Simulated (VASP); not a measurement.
# Sn5H2 in VASP: single point with PBEsol

Aim: the single point of Sn5H2 with PBEsol.

Everything below comes from runs of VASP 6.6.1. Logs are shortened: lines on timing, memory, paths and dates and some standing lists are left out, and cuts for length are marked.

## (1) The cell of the first run

The cell holds a slab with vacuum, 14 atoms: a = 9.251 Å, b = 4.626 Å, c = 20.408 Å, α = 90.00°, β = 90.00°, γ = 90.00°.

## (2) Single point, PBEsol

Contents of INCAR:

```
  PREC = Accurate
  ENCUT = 520
  EDIFF = 1E-7
  ISMEAR = 0
  SIGMA = 0.05
  LREAL = F
  LASPH = T
  NELM = 100
  ALGO = Normal
  ISIF = 2
  LWAVE = F
  LCHARG = F
  LDIPOL = T
  IDIPOL = 3
  DIPOL = 0.5 0.5 0.352
  GGA = PS
  NBANDS = 85
```

Contents of KPOINTS:

```
Automatic mesh
0
Gamma
  3 6 1
```

Contents of POSCAR:

```
Sn5H2
1.0
    9.2511606991      0.0000000000      0.0000000000
    0.0000000000      4.6255803495      0.0000000000
    0.0000000000      0.0000000000     20.4076949379
Sn H
10 4
Direct
    0.5000000000      0.0000000000      0.2457963278
    0.0000000000      0.0000000000      0.2457963278
    0.7500000000      0.0000000000      0.3259322579
    0.2500000000      0.0000000000      0.3259322579
    0.7490419490      0.5000000000      0.4161557558
    0.2487665983      0.5000000000      0.4125373187
    0.0052590467      0.5000000000      0.4996629362
    0.4926941923      0.5000000000      0.4992244908
    0.0872783666      0.0000000000      0.5880924425
    0.4129499487      0.0000000000      0.5880924425
    0.5092148627      0.3035343313      0.1962100729
    0.5092148627     -0.3035343313      0.1962100729
   -0.0092148627     -0.3035343313      0.1962100729
   -0.0092148627      0.3035343313      0.1962100729
```

Potentials or basis: VASP PAW PBE potentials, release 64 (Sn_d, H).

Started as:

```bash
cat potpaw_PBE.64/Sn_d/POTCAR potpaw_PBE.64/H/POTCAR > POTCAR
mpirun -np 1 vasp_std > vasp.out
```

OUTCAR:

```text
PREC = Accurate
   ENCUT = 520
   EDIFF = 1E-7
   ISMEAR = 0
   LREAL = F
   LASPH = T
   NELM = 100
   ISIF = 2
   GGA = PS

 ion  position               nearest neighbor table
   1  0.500  0.000  0.246-  11 1.73  12 1.73   3 2.83   4 2.83
   2  0.000  0.000  0.246-  13 1.73  14 1.73   3 2.83   4 2.83
   3  0.750  0.000  0.326-   1 2.83   2 2.83   5 2.96   5 2.96
   4  0.250  0.000  0.326-   1 2.83   2 2.83   6 2.91   6 2.91
   5  0.749  0.500  0.416-   8 2.92   7 2.92   3 2.96   3 2.96
   6  0.249  0.500  0.413-   8 2.87   7 2.87   4 2.91   4 2.91
   7  0.005  0.500  0.500-   6 2.87   5 2.92   9 3.03   9 3.03
   8  0.493  0.500  0.499-   6 2.87   5 2.92  10 3.03  10 3.03
   9  0.087  0.000  0.588-  10 3.01   7 3.03   7 3.03
  10  0.413  0.000  0.588-   9 3.01   8 3.03   8 3.03
  11  0.509  0.304  0.196-   1 1.73
  12  0.509  0.696  0.196-   1 1.73
  13  0.991  0.696  0.196-   2 1.73
  14  0.991  0.304  0.196-   2 1.73

  LATTYP: Found a simple orthorhombic cell.
 ALAT       =     4.6255803495
 B/A-ratio  =     2.0000000000
 C/A-ratio  =     4.4119209690

  Lattice vectors:

 A1 = (   0.0000000000,  -4.6255803495,   0.0000000000)
 A2 = (   9.2511606991,   0.0000000000,   0.0000000000)
 A3 = (   0.0000000000,   0.0000000000,  20.4076949379)

Analysis of symmetry for initial positions (statically):
=====================================================================
 Subroutine PRICEL returns:
 Original cell was already a primitive cell.

 Routine SETGRP: Setting up the symmetry group for a
 simple orthorhombic supercell.

 Subroutine GETGRP returns: Found  2 space group operations
 (whereof  2 operations were pure point group operations)
 out of a pool of  8 trial point group operations.

The static configuration has the point symmetry C_1h.

Analysis of symmetry for dynamics (positions and initial velocities):
=====================================================================
 Subroutine PRICEL returns:
 Original cell was already a primitive cell.

 Routine SETGRP: Setting up the symmetry group for a
 simple orthorhombic supercell.

 Subroutine GETGRP returns: Found  2 space group operations
 (whereof  2 operations were pure point group operations)
 out of a pool of  8 trial point group operations.

The dynamic configuration has the point symmetry C_1h.

 Subroutine INISYM returns: Found  2 space group operations
 (whereof  2 operations are pure point group operations),
 and found     1 'primitive' translations

----------------------------------------------------------------------------------------

                                     Primitive cell

  volume of cell :     873.2858

  direct lattice vectors                    reciprocal lattice vectors
     9.251160699  0.000000000  0.000000000     0.108094544  0.000000000  0.000000000
     0.000000000  4.625580349  0.000000000     0.000000000  0.216189089  0.000000000
     0.000000000  0.000000000 20.407694938     0.000000000  0.000000000  0.049001124

  length of vectors
     9.251160699  4.625580349 20.407694938     0.108094544  0.216189089  0.049001124

  position of ions in fractional coordinates (direct lattice)
     0.500000000  0.000000000  0.245796328
     0.000000000  0.000000000  0.245796328
     0.750000000  0.000000000  0.325932258
     0.250000000  0.000000000  0.325932258
     0.749041949  0.500000000  0.416155756
     0.248766598  0.500000000  0.412537319
     0.005259047  0.500000000  0.499662936
     0.492694192  0.500000000  0.499224491
     0.087278367  0.000000000  0.588092442
     0.412949949  0.000000000  0.588092442
     0.509214863  0.303534331  0.196210073
     0.509214863  0.696465669  0.196210073
     0.990785137  0.696465669  0.196210073
     0.990785137  0.303534331  0.196210073

  ion indices of the primitive-cell ions
   primitive index   ion index
                 1           1
                 2           2
                 3           3
                 4           4
                 5           5
                 6           6
                 7           7
                 8           8
                 9           9
                10          10
                11          11
                12          12
                13          13
                14          14

----------------------------------------------------------------------------------------

 KPOINTS: Automatic mesh

Automatic generation of k-mesh.
 Grid dimensions read from file:
 generate k-points for:    3    6    1

 Generating k-lattice:

  Cartesian coordinates                     Fractional coordinates (reciprocal lattice)
     0.036031515  0.000000000  0.000000000     0.333333333  0.000000000  0.000000000
     0.000000000  0.036031515  0.000000000     0.000000000  0.166666667  0.000000000
     0.000000000  0.000000000  0.049001124     0.000000000  0.000000000  1.000000000

  Length of vectors
     0.036031515  0.036031515  0.049001124

  Shift w.r.t. Gamma in fractional coordinates (k-lattice)
     0.000000000  0.000000000  0.000000000

 Subroutine IBZKPT returns following result:
 ===========================================

 Found      8 irreducible k-points:

 Following reciprocal coordinates:
            Coordinates               Weight
  0.000000  0.000000  0.000000      1.000000
  0.333333  0.000000  0.000000      2.000000
  0.000000  0.166667  0.000000      2.000000
  0.333333  0.166667  0.000000      4.000000
  0.000000  0.333333  0.000000      2.000000
  0.333333  0.333333  0.000000      4.000000
  0.000000  0.500000  0.000000      1.000000
  0.333333  0.500000  0.000000      2.000000
   k-points           NKPTS =      8   k-points in BZ     NKDIM =      8   number of bands    NBANDS=     85
   number of dos      NEDOS =    301   number of ions     NIONS =     14
   total plane-waves  NPLWV = 403200
   dimension x,y,z NGX =    70 NGY =   36 NGZ =  160
   dimension x,y,z NGXF=   140 NGYF=   72 NGZF=  320
   ions per type =              10   4
   NGX,Y,Z   is equivalent  to a cutoff of  12.58, 12.94, 13.03 a.u.
   NGXF,Y,Z  is equivalent  to a cutoff of  25.16, 25.88, 26.07 a.u.
 SYSTEM =  unknown system
   PREC   = accura    normal or accurate (medium, high low for compatibility)
   ISTART =      0    job   : 0-new  1-cont  2-samecut
   ICHARG =      2    charge: 1-file 2-atom 10-const
   ISPIN  =      1    spin polarized calculation?
   LNONCOLLINEAR =      F non collinear calculations
   LSORBIT =      F    spin-orbit coupling
   LASPH  =      T    aspherical Exc in radial PAW
   ENCUT  =  520.0 eV  38.22 Ry    6.18 a.u.  17.20  8.60 37.94*2*pi/ulx,y,z
   NELM   =    100;   NELMIN=  2; NELMDL= -5     # of ELM steps
   EDIFF  = 0.1E-06   stopping-criterion for ELM
   LREAL  =      F    real-space projection
   EDIFFG = 0.1E-05   stopping-criterion for IOM
   NSW    =      0    number of steps for IOM
   IBRION =     -1    ionic relax: 0-MD 1-quasi-New 2-CG
   NFREE  =      0    steps in history (QN), initial steepest desc. (CG)
   ISIF   =      2    stress and relaxation
   ISYM   =      2    0-nonsym 1-usesym 2-fastsym
   POTIM  = 0.5000    time-step for ionic-motion
   TEBEG  =    0.0;   TEEND  =   0.0 temperature during run
   PSTRESS=    0.0 pullay stress
   NELECT =     144.0000    total number of electrons
   NUPDOWN=      -1.0000    fix difference up-down
   EMIN   =  10.00;   EMAX   =-10.00  energy-range for DOS
   EFERMI =   0.00;   METHOD = LEGACY
   ISMEAR =     0;   SIGMA  =   0.05  broadening in eV -4-tet -1-fermi 0-gaus
   EFERMI_NEDOS =   21; number of points for ismear=-14 and -15
   IALGO  =     38    algorithm
   IMIX   =      4    mixing-type and parameters
     AMIX     =   0.40;   BMIX     =  1.00
     AMIX_MAG =   1.60;   BMIX_MAG =  1.00
  volume/ion in A,a.u.               =      62.38       420.94
  Fermi-wavevector in a.u.,A,eV,Ry     =   0.897725  1.696455 10.965084  0.805911
  Thomas-Fermi vector in A             =   2.020346
   LORBIT       =      0    0 simple, 1 ext, 2 COOP (PROOUT), +10 PAW based schemes
   GGA     = PS    functional components
   LHFCALC =     F    Hartree Fock is set to
   AEXX    =    0.0000 exact exchange contribution
   IVDW    =     0    specifies the selected vdW correction
   LEPSILON=     F    determine dielectric tensor
   LRPA    =     F    only Hartree local field effects (RPA)
 non-spin polarized calculation
 Gauss-broadening in eV      SIGMA  =   0.05
  energy-cutoff  :      520.00
  volume of cell :      873.29
 maximum number of plane-waves:     23549
 NGX is ok and might be reduce to    70

 dipolmoment           0.000000      0.000000      0.094698 electrons x Angstroem

 number of electron     143.9999989 magnetization

 dipolmoment           0.000000      0.000000     -0.050409 electrons x Angstroem

 Free energy of the ion-electron system (eV)
  ---------------------------------------------------
  ext. energy  EPLUGINS =         0.00000000
  ---------------------------------------------------
  free energy    TOTEN  =       -51.07762999 eV

  energy without entropy =      -51.06896553  energy(sigma->0) =      -51.07329776

 E-fermi :  -0.7749     XC(G=0):  -4.5247

 val. band max:       -0.8154073385   @ k =   0.3333   0.3333   0.0000
 cond. band min:      -0.7516460726   @ k =   0.3333   0.0000   0.0000
 fundamental gap:      0.0637612658
 Fermi energy:        -0.7748733463

 k-point     1 :       0.0000    0.0000    0.0000
  band No.  band energies     occupation
      1     -21.9123      2.00000
      2     -21.9051      2.00000
      3     -21.8933      2.00000
      4     -21.8910      2.00000
      5     -21.8727      2.00000
      6     -21.8580      2.00000
[... 685 lines left out ...]
     83       2.8700      0.00000
     84       3.3558      0.00000
 [bands above 84 left out]

------------------------ aborting loop because EDIFF is reached ----------------------------------------

 vacuum level on the upper side and lower side of the slab       (xc-potential included)        -0.419        -0.106

  FORCE on cell =-STRESS in cart. coord.  units (eV):
  Direction    XX          YY          ZZ          XY          YZ          ZX
  --------------------------------------------------------------------------------------
  -------------------------------------------------------------------------------------
  Total       -3.9353062     -6.6174231     -6.9763920      0.0000000      0.0000000      0.0195455
  in kB       -7.2199253    -12.1406819    -12.7992655      0.0000000      0.0000000      0.0358593
  external PRESSURE =     -10.7199575 kB  Pullay stress =       0.0000000 kB

 VOLUME and BASIS-vectors are now :
 -----------------------------------------------------------------------------
  energy-cutoff  :      520.00
  volume of cell :      873.29
      direct lattice vectors                 reciprocal lattice vectors
     9.251160699  0.000000000  0.000000000     0.108094544  0.000000000  0.000000000
     0.000000000  4.625580349  0.000000000     0.000000000  0.216189089  0.000000000
     0.000000000  0.000000000 20.407694938     0.000000000  0.000000000  0.049001124

 POSITION                                       TOTAL-FORCE (eV/Angst)
 -----------------------------------------------------------------------------------
      4.62558      0.00000      5.01614         0.062053      0.000000      0.198515
      0.00000      0.00000      5.01614        -0.056547      0.000000      0.197649
      6.93837      0.00000      6.65153        -0.004820      0.000000      0.579577
      2.31279      0.00000      6.65153        -0.006828      0.000000      0.168216
      6.92951      2.31279      8.49278         0.014096      0.000000     -0.008368
      2.30138      2.31279      8.41894        -0.000423      0.000000      0.003456
      0.04865      2.31279     10.19697         0.008073      0.000000      0.003185
      4.55799      2.31279     10.18802        -0.006436      0.000000      0.023015
      0.80743      0.00000     12.00161         0.000178      0.000000     -0.582968
      3.82027      0.00000     12.00161        -0.003557      0.000000     -0.581924
      4.71083      1.40402      4.00420        -0.032684      0.009752      0.000013
      4.71083      3.22156      4.00420        -0.032684     -0.009752      0.000013
      9.16591      3.22156      4.00420         0.029789     -0.009601     -0.000189
      9.16591      1.40402      4.00420         0.029789      0.009601     -0.000189
 -----------------------------------------------------------------------------------
    total drift:                               -0.000140      0.000000     -0.000388

  FREE ENERGIE OF THE ION-ELECTRON SYSTEM (eV)
  ---------------------------------------------------
  free  energy   TOTEN  =       -51.0776299898 eV

  energy  without entropy=      -51.0689655316  energy(sigma->0) =      -51.07329776

 vacuum level on the upper side and lower side of the slab         3.418         3.739
```

Run time: 16 min. Hardware: 1 thread of Intel Xeon 6975P-C (Granite Rapids), shared host; peak memory 0.97 GiB.

Results:

```yaml
Free_energy: -51.0776 eV
Largest_force: 0.583 eV/Å
Band_gap_on_the_k_mesh: zero (bands 72 and 73 overlap by 0.29 eV)
```

Forces in eV/Å, atoms in the order of the input:
```
Sn   0.062  0.000  0.199
Sn  -0.057  0.000  0.198
Sn  -0.005  0.000  0.580
Sn  -0.007  0.000  0.168
Sn   0.014  0.000 -0.008
Sn   0.000  0.000  0.003
Sn   0.008  0.000  0.003
Sn  -0.006  0.000  0.023
Sn   0.000  0.000 -0.583
Sn  -0.004  0.000 -0.582
H   -0.033  0.010  0.000
H   -0.033 -0.010  0.000
H    0.030 -0.010  0.000
H    0.030  0.010  0.000
```

Caveat: the PAW data sets were made with another functional, which shifts forces and pressure a little; spin-orbit coupling is left out, which moves the levels of the heavy elements.

The gap in the log of VASP goes by the Fermi energy; the results here count the filled bands.